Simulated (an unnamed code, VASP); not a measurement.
# Two plane-wave programs on Cs

```
Cs
1.0
     5.36664    0.00000    0.00000
    -2.68332    4.64765    0.00000
     0.00000    0.00000   17.80921
Cs
4
Direct
  0.00000 0.00000 0.00000
  0.33333 0.66667 0.25000
  0.00000 0.00000 0.50000
  0.66667 0.33333 0.75000
```

Alike in both runs: task single point; functional PBEsol; k mesh 12 × 12 × 4; occupations gaussian, width 0.1 eV; no spin polarisation.

|  | VASP | unnamed code |
| --- | --- | --- |
| version | VASP 6.6.1 | unnamed code |
| potentials or method | VASP PAW PBE potentials, release 64 (Cs_sv) | scalar-relativistic, plane waves, PAW |
| plane-wave cutoff (eV) | 500 | 420 |
| valence electrons in the cell | 36 | 36 |

|  | VASP | unnamed code | unnamed code less VASP |
| --- | --- | --- | --- |
| gap on the k mesh at the Fermi level (eV) | none | none | - |
| pressure (GPa) | 0.0 | 0.0 | +0.01 |

VASP's potentials were made for PBE, not for PBEsol. A gap of «none» marks a metal or a gap that the smearing closes. The unnamed code's warnings: stress scf threshold loose.

Spin-orbit coupling is off throughout.

Time and hardware:

- unnamed code: 38 s of wall time on 1 thread of an Arm Neoverse V1, started by `dft run input.yaml --threads 1 --pin off --max-ram 2560MiB --backend cpu --events-out ev --progress --plain --runs-dir out`.

Each time is that of a single run on a host shared with other jobs, which can slow it. A run may also have computed things that aren't shown. The unnamed code was a development build. These times show the scale of the cost.
